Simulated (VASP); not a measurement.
# Mg3Sb2 (P-3m1) in VASP: notebook

The runs below take Mg3Sb2 through single point, with PBE.

Program: VASP 6.6.1. These are calculated values, not measurements. Logs are shortened: lines on timing, memory, paths and dates and some standing lists are left out, and cuts for length are marked.

## (1) The cell of the first run

It takes space group P-3m1 (No. 164, trigonal). Conventional cell: a = 4.582 Å, b = 4.582 Å, c = 7.244 Å, α = 90.00°, β = 90.00°, γ = 120.00°. Within 3.7 Å of Sb (site symmetry 3m) lie 7 Mg at 2.82 to 3.15 Å. Within 4.1 Å of Mg (site symmetry -3m) lie 6 Sb at 3.15 Å and 6 Mg at 3.77 Å. Within 3.7 Å of Mg (site symmetry 3m) lie 4 Sb at 2.82 to 2.86 Å and 3 Mg at 3.25 Å.

## (2) Single point, PBE

The input, INCAR:

```
SYSTEM = Mg3Sb2
ALGO = Normal
EDIFF = 1E-6
ENCUT = 600
GGA = PE
GGA_COMPAT = .False.
ISIF = 2
ISMEAR = -1
LASPH = .True.
LCHARG = .True.
LELF = .True.
LREAL = .False.
LVHAR = .True.
LWAVE = .False.
NBANDS = 16
NELM = 120
PREC = Accurate
SIGMA = 0.05
```

The input, KPOINTS:

```
k-points
0
Gamma
  7 7 4
  0 0 0
```

The input, POSCAR:

```
Mg3Sb2
1.0
    4.5820000000      0.0000000000      0.0000000000
   -2.2910000000      3.9681284001      0.0000000000
    0.0000000000      0.0000000000      7.2440000000
Sb Mg
2 3
Direct
    0.6666666667      0.3333333333      0.7650000000
    0.3333333333      0.6666666667      0.2350000000
    0.0000000000      0.0000000000      0.0000000000
    0.6666666667      0.3333333333      0.3700000000
    0.3333333333      0.6666666667      0.6300000000
```

Potentials or basis: VASP PAW PBE potentials, release 64 (Sb, Mg).

Run with:

```
cat potpaw_PBE.64/Sb/POTCAR potpaw_PBE.64/Mg/POTCAR > POTCAR
mpirun -np 1 vasp_std > vasp.out
```

OUTCAR:

```text
SYSTEM = Mg3Sb2
   EDIFF = 1E-6
   ENCUT = 600
   GGA = PE
   ISIF = 2
   ISMEAR = -1
   LASPH = .True.
   LREAL = .False.
   NELM = 120
   PREC = Accurate

 ion  position               nearest neighbor table
   1  0.667  0.333  0.765-   5 2.82   5 2.82   5 2.82   4 2.86   3 3.15   3 3.15   3 3.15
   2  0.333  0.667  0.235-   4 2.82   4 2.82   4 2.82   5 2.86   3 3.15   3 3.15   3 3.15
   3  0.000  0.000  0.000-   1 3.15   2 3.15   2 3.15   1 3.15   1 3.15   2 3.15
   4  0.667  0.333  0.370-   2 2.82   2 2.82   2 2.82   1 2.86   5 3.25   5 3.25   5 3.25
   5  0.333  0.667  0.630-   1 2.82   1 2.82   1 2.82   2 2.86   4 3.25   4 3.25   4 3.25

  LATTYP: Found a hexagonal cell.
 ALAT       =     4.5820000000
 C/A-ratio  =     1.5809690092

  Lattice vectors:

 A1 = (   4.5820000000,   0.0000000000,   0.0000000000)
 A2 = (  -2.2910000000,   3.9681284001,   0.0000000000)
 A3 = (   0.0000000000,   0.0000000000,   7.2440000000)

Analysis of symmetry for initial positions (statically):
=====================================================================
 Subroutine PRICEL returns:
 Original cell was already a primitive cell.

 Routine SETGRP: Setting up the symmetry group for a
 hexagonal supercell.

 Subroutine GETGRP returns: Found 12 space group operations
 (whereof 12 operations were pure point group operations)
 out of a pool of 24 trial point group operations.

The static configuration has the point symmetry D_3d.

Analysis of symmetry for dynamics (positions and initial velocities):
=====================================================================
 Subroutine PRICEL returns:
 Original cell was already a primitive cell.

 Routine SETGRP: Setting up the symmetry group for a
 hexagonal supercell.

 Subroutine GETGRP returns: Found 12 space group operations
 (whereof 12 operations were pure point group operations)
 out of a pool of 24 trial point group operations.

The dynamic configuration has the point symmetry D_3d.

 Subroutine INISYM returns: Found 12 space group operations
 (whereof 12 operations are pure point group operations),
 and found     1 'primitive' translations

----------------------------------------------------------------------------------------

                                     Primitive cell

  volume of cell :     131.7101

  direct lattice vectors                    reciprocal lattice vectors
     4.582000000  0.000000000  0.000000000     0.218245308  0.126003987  0.000000000
    -2.291000000  3.968128400  0.000000000     0.000000000  0.252007974  0.000000000
     0.000000000  0.000000000  7.244000000     0.000000000  0.000000000  0.138045279

  length of vectors
     4.582000000  4.582000000  7.244000000     0.252007974  0.252007974  0.138045279

  position of ions in fractional coordinates (direct lattice)
     0.666666667  0.333333333  0.765000000
     0.333333333  0.666666667  0.235000000
     0.000000000  0.000000000  0.000000000
     0.666666667  0.333333333  0.370000000
     0.333333333  0.666666667  0.630000000

  ion indices of the primitive-cell ions
   primitive index   ion index
                 1           1
                 2           2
                 3           3
                 4           4
                 5           5

----------------------------------------------------------------------------------------

 KPOINTS: k-points

Automatic generation of k-mesh.
 Grid dimensions read from file:
 generate k-points for:    7    7    4

 Generating k-lattice:

  Cartesian coordinates                     Fractional coordinates (reciprocal lattice)
     0.031177901  0.018000570  0.000000000     0.142857143  0.000000000  0.000000000
     0.000000000  0.036001139  0.000000000     0.000000000  0.142857143  0.000000000
     0.000000000  0.000000000  0.034511320     0.000000000  0.000000000  0.250000000

  Length of vectors
     0.036001139  0.036001139  0.034511320

  Shift w.r.t. Gamma in fractional coordinates (k-lattice)
     0.000000000  0.000000000  0.000000000

 Subroutine IBZKPT returns following result:
 ===========================================

 Found     28 irreducible k-points:

 Following reciprocal coordinates:
            Coordinates               Weight
  0.000000  0.000000  0.000000      1.000000
  0.142857 -0.000000  0.000000      6.000000
  0.285714 -0.000000  0.000000      6.000000
  0.428571 -0.000000  0.000000      6.000000
  0.142857  0.142857  0.000000      6.000000
  0.285714  0.142857  0.000000     12.000000
[... 16 lines left out ...]
  0.285714 -0.000000  0.500000      6.000000
  0.428571 -0.000000  0.500000      6.000000
 [... further k-points ...]
   k-points           NKPTS =     28   k-points in BZ     NKDIM =     28   number of bands    NBANDS=     16
   number of dos      NEDOS =    301   number of ions     NIONS =      5
   total plane-waves  NPLWV =  96000
   dimension x,y,z NGX =    40 NGY =   40 NGZ =   60
   dimension x,y,z NGXF=    80 NGYF=   80 NGZF=  120
   ions per type =               2   3
   NGX,Y,Z   is equivalent  to a cutoff of  14.51, 14.51, 13.77 a.u.
   NGXF,Y,Z  is equivalent  to a cutoff of  29.03, 29.03, 27.54 a.u.
 SYSTEM =  Mg3Sb2
   PREC   = accura    normal or accurate (medium, high low for compatibility)
   ISTART =      0    job   : 0-new  1-cont  2-samecut
   ICHARG =      2    charge: 1-file 2-atom 10-const
   ISPIN  =      1    spin polarized calculation?
   LNONCOLLINEAR =      F non collinear calculations
   LSORBIT =      F    spin-orbit coupling
   LASPH  =      T    aspherical Exc in radial PAW
   ENCUT  =  600.0 eV  44.10 Ry    6.64 a.u.   9.15  9.15 14.47*2*pi/ulx,y,z
   NELM   =    120;   NELMIN=  2; NELMDL= -5     # of ELM steps
   EDIFF  = 0.1E-05   stopping-criterion for ELM
   LREAL  =      F    real-space projection
   EDIFFG = 0.1E-04   stopping-criterion for IOM
   NSW    =      0    number of steps for IOM
   IBRION =     -1    ionic relax: 0-MD 1-quasi-New 2-CG
   NFREE  =      0    steps in history (QN), initial steepest desc. (CG)
   ISIF   =      2    stress and relaxation
   ISYM   =      2    0-nonsym 1-usesym 2-fastsym
   POTIM  = 0.5000    time-step for ionic-motion
   TEBEG  =    0.0;   TEEND  =   0.0 temperature during run
   PSTRESS=    0.0 pullay stress
   NELECT =      16.0000    total number of electrons
   NUPDOWN=      -1.0000    fix difference up-down
   EMIN   =  10.00;   EMAX   =-10.00  energy-range for DOS
   EFERMI =   0.00;   METHOD = LEGACY
   ISMEAR =    -1;   SIGMA  =   0.05  broadening in eV -4-tet -1-fermi 0-gaus
   EFERMI_NEDOS =   21; number of points for ismear=-14 and -15
   IALGO  =     38    algorithm
   IMIX   =      4    mixing-type and parameters
     AMIX     =   0.40;   BMIX     =  1.00
     AMIX_MAG =   1.60;   BMIX_MAG =  1.00
  volume/ion in A,a.u.               =      26.34       177.76
  Fermi-wavevector in a.u.,A,eV,Ry     =   0.810790  1.532171  8.944205  0.657381
  Thomas-Fermi vector in A             =   1.920030
   LORBIT       =      0    0 simple, 1 ext, 2 COOP (PROOUT), +10 PAW based schemes
   GGA     = PE    functional components
   LHFCALC =     F    Hartree Fock is set to
   AEXX    =    0.0000 exact exchange contribution
   IVDW    =     0    specifies the selected vdW correction
   LEPSILON=     F    determine dielectric tensor
   LRPA    =     F    only Hartree local field effects (RPA)
 non-spin polarized calculation
  energy-cutoff  :      600.00
  volume of cell :      131.71
 maximum number of plane-waves:      4408
 NGX is ok and might be reduce to    40
   NGX = 19   NGY = 19   NGZ = 29

 number of electron      16.0000000 magnetization

 Free energy of the ion-electron system (eV)
  ---------------------------------------------------
  ext. energy  EPLUGINS =         0.00000000
  ---------------------------------------------------
  free energy    TOTEN  =       -14.60429523 eV

  energy without entropy =      -14.60381360  energy(sigma->0) =      -14.60405442

 E-fermi :   4.4656     XC(G=0):  -8.7633

 val. band max:        4.3407431673   @ k =   0.0000   0.0000   0.0000
 cond. band min:       4.6829507323   @ k =   0.0000   0.4286   0.2500
 fundamental gap:      0.3422075650
 Fermi energy:         4.4655788049

 k-point     1 :       0.0000    0.0000    0.0000
  band No.  band energies     occupation
      1      -5.8631      2.00000
      2      -4.6478      2.00000
      3      -0.4912      2.00000
      4       3.3073      2.00000
      5       3.3073      2.00000
      6       4.0256      1.99970
[... 8 lines left out ...]
     15       8.5013      0.00000
     16       9.4425      0.00000

 k-point     2 :       0.1429   -0.0000    0.0000
  band No.  band energies     occupation
      1      -5.7257      2.00000
      2      -4.5685      2.00000
      3      -0.3166      2.00000
      4       2.2001      2.00000
      5       2.9610      2.00000
      6       2.9637      2.00000
[... 8 lines left out ...]
     15       8.4941      0.00000
     16       8.9076      0.00000

 k-point     3 :       0.2857   -0.0000    0.0000
  band No.  band energies     occupation
      1      -5.3491      2.00000
      2      -4.4005      2.00000
      3       0.1751      2.00000
      4       0.7804      2.00000
      5       1.6449      2.00000
      6       2.4648      2.00000
[... 8 lines left out ...]
     15       9.3240      0.00000
     16       9.4249      0.00000

 k-point     4 :       0.4286   -0.0000    0.0000
  band No.  band energies     occupation
      1      -4.8925      2.00000
      2      -4.3490      2.00000
      3      -0.1080      2.00000
      4       0.7697      2.00000
      5       0.9834      2.00000
      6       2.1716      2.00000
[... 8 lines left out ...]
     15      10.4169      0.00000
     16      10.8502      0.00000

 k-point     5 :       0.1429    0.1429    0.0000
  band No.  band energies     occupation
      1      -5.4673      2.00000
      2      -4.4428      2.00000
      3       0.0226      2.00000
      4       1.3782      2.00000
      5       1.6034      2.00000
      6       2.7250      2.00000
[... 8 lines left out ...]
     15       9.1275      0.00000
     16       9.6912      0.00000

 k-point     6 :       0.2857    0.1429    0.0000
  band No.  band energies     occupation
      1      -5.0330      2.00000
      2      -4.3293      2.00000
      3       0.3013      2.00000
      4       0.7144      2.00000
      5       0.9452      2.00000
      6       1.8854      2.00000
[... 8 lines left out ...]
     15       9.8487      0.00000
     16      10.3758      0.00000
[... 267 lines left out ...]
 k-point    21 :       0.0000    0.0000    0.5000
  band No.  band energies     occupation
      1      -5.3749      2.00000
      2      -5.3628      2.00000
      3       1.3335      2.00000
      4       1.3996      2.00000
      5       3.5686      2.00000
      6       3.5686      2.00000
[... 8 lines left out ...]
     15       8.1717      0.00000
     16       9.0308      0.00000

 k-point    22 :       0.1429   -0.0000    0.5000
  band No.  band energies     occupation
      1      -5.2523      2.00000
      2      -5.2450      2.00000
      3       1.2491      2.00000
      4       1.3066      2.00000
      5       2.8786      2.00000
      6       2.9497      2.00000
[... 8 lines left out ...]
     15       8.9777      0.00000
     16       9.2711      0.00000

 k-point    23 :       0.2857   -0.0000    0.5000
  band No.  band energies     occupation
      1      -4.9425      2.00000
      2      -4.9315      2.00000
      3       0.4701      2.00000
      4       0.7159      2.00000
      5       2.3790      2.00000
      6       2.7191      2.00000
[... 8 lines left out ...]
     15       9.6694      0.00000
     16       9.7690      0.00000

 k-point    24 :       0.4286   -0.0000    0.5000
  band No.  band energies     occupation
      1      -4.6397      2.00000
      2      -4.6070      2.00000
      3      -0.3182      2.00000
      4      -0.0571      2.00000
      5       2.6421      2.00000
      6       2.6966      2.00000
[... 8 lines left out ...]
     15      10.1960      0.00000
     16      10.3679      0.00000

 [... further k-points ...]
[... 5 lines left out ...]
  --------------------------------------------------------------------------------------
  -------------------------------------------------------------------------------------
  Total        0.5907576      0.5907576      1.1705859      0.0000000      0.0000000      0.0000000
  in kB        7.1862230      7.1862230     14.2394966      0.0000000      0.0000000      0.0000000
  external PRESSURE =       9.5373142 kB  Pullay stress =       0.0000000 kB

 VOLUME and BASIS-vectors are now :
 -----------------------------------------------------------------------------
  energy-cutoff  :      600.00
  volume of cell :      131.71
      direct lattice vectors                 reciprocal lattice vectors
     4.582000000  0.000000000  0.000000000     0.218245308  0.126003987  0.000000000
    -2.291000000  3.968128400  0.000000000     0.000000000  0.252007974  0.000000000
     0.000000000  0.000000000  7.244000000     0.000000000  0.000000000  0.138045279

 POSITION                                       TOTAL-FORCE (eV/Angst)
 -----------------------------------------------------------------------------------
      2.29100      1.32271      5.54166         0.000000      0.000000      0.497472
     -0.00000      2.64542      1.70234        -0.000000      0.000000     -0.497472
      0.00000      0.00000      0.00000        -0.000000      0.000000      0.000000
      2.29100      1.32271      2.68028        -0.000000      0.000000     -0.152522
     -0.00000      2.64542      4.56372        -0.000000     -0.000000      0.152522
 -----------------------------------------------------------------------------------
    total drift:                                0.000000     -0.000000     -0.000000

  FREE ENERGIE OF THE ION-ELECTRON SYSTEM (eV)
  ---------------------------------------------------
  free  energy   TOTEN  =       -14.6042952328 eV

  energy  without entropy=      -14.6038135996  energy(sigma->0) =      -14.60405442
```

Wall time 51 s (1 thread of Intel Xeon 6975P-C (Granite Rapids), shared host); peak memory 0.31 GiB.

What came out:

```
Free energy            : -14.6043 eV
Pressure               : 1.0 GPa
Largest force          : 0.497 eV/Å
Band gap on the k mesh : 0.34 eV, indirect (least direct gap 1.17 eV)
```

Forces on the atoms (eV/Å):
```
Sb   0.000  0.000  0.497
Sb   0.000  0.000 -0.497
Mg   0.000  0.000  0.000
Mg   0.000  0.000 -0.153
Mg   0.000  0.000  0.153
```

Caveat: spin-orbit coupling is left out, which moves the levels of the heavy elements. A k mesh can miss the band edges.

## (3) Single point, PBE (volume scaled by 1.02)

The input, INCAR:

```
SYSTEM = Mg3Sb2
  ALGO = Normal
  EDIFF = 1E-6
  ENCUT = 600
  GGA = PE
  GGA_COMPAT = .FALSE.
  ISIF = 2
  ISMEAR = -1
  LASPH = .TRUE.
  LCHARG = .FALSE.
  LREAL = .FALSE.
  LWAVE = .FALSE.
  NBANDS = 16
  NELM = 120
  PREC = Accurate
  SIGMA = 0.05
```

The input, KPOINTS:

```
k-points
0
G
  7 7 4
  0 0 0
```

POSCAR, as its differences from that of step 2:

```diff
@@ -2,5 +2,5 @@
 1.0
-    4.5820000000      0.0000000000      0.0000000000
-   -2.2910000000      3.9681284001      0.0000000000
-    0.0000000000      0.0000000000      7.2440000000
+    4.6123452552      0.0000000000      0.0000000000
+   -2.3061726276      3.9944081620      0.0000000000
+    0.0000000000      0.0000000000      7.2919749081
 Sb Mg
```

Potentials or basis: VASP PAW PBE potentials, release 64 (Sb, Mg).

Run with:

```
cat potpaw_PBE.64/Sb/POTCAR potpaw_PBE.64/Mg/POTCAR > POTCAR
mpirun -np 1 vasp_std > vasp.out
```

Wall time 46 s (1 thread of Intel Xeon 6975P-C (Granite Rapids), shared host); peak memory 0.31 GiB.

Results (log left out):

- Free energy: -14.6124 eV
- Pressure: 0.0 GPa
- Largest force: 0.428 eV/Å
- Band gap on the k mesh: 0.32 eV, indirect (least direct gap 1.06 eV)

Forces in eV/Å, atoms in the order of the input:
```
Sb   0.000  0.000  0.428
Sb   0.000  0.000 -0.428
Mg   0.000  0.000  0.000
Mg   0.000  0.000 -0.143
Mg   0.000  0.000  0.143
```

Stress tensor (GPa, compression positive):
```
-0.19  0.00  0.00
 0.00 -0.19  0.00
 0.00  0.00  0.51
```

Levels at points of the mesh, in eV from the valence-band top:
```tsv
k point	band 6	band 7	band 8	band 9	band 10	band 11
(0.00, 0.00, 0.00)	-0.31	-0.31	0.00	1.06	1.29	3.13
(0.00, 0.00, 0.50)	-0.76	-0.58	-0.58	1.83	1.88	2.82
```

Caveat: spin-orbit coupling is left out, which moves the levels of the heavy elements.

[end of part 1 of 2]
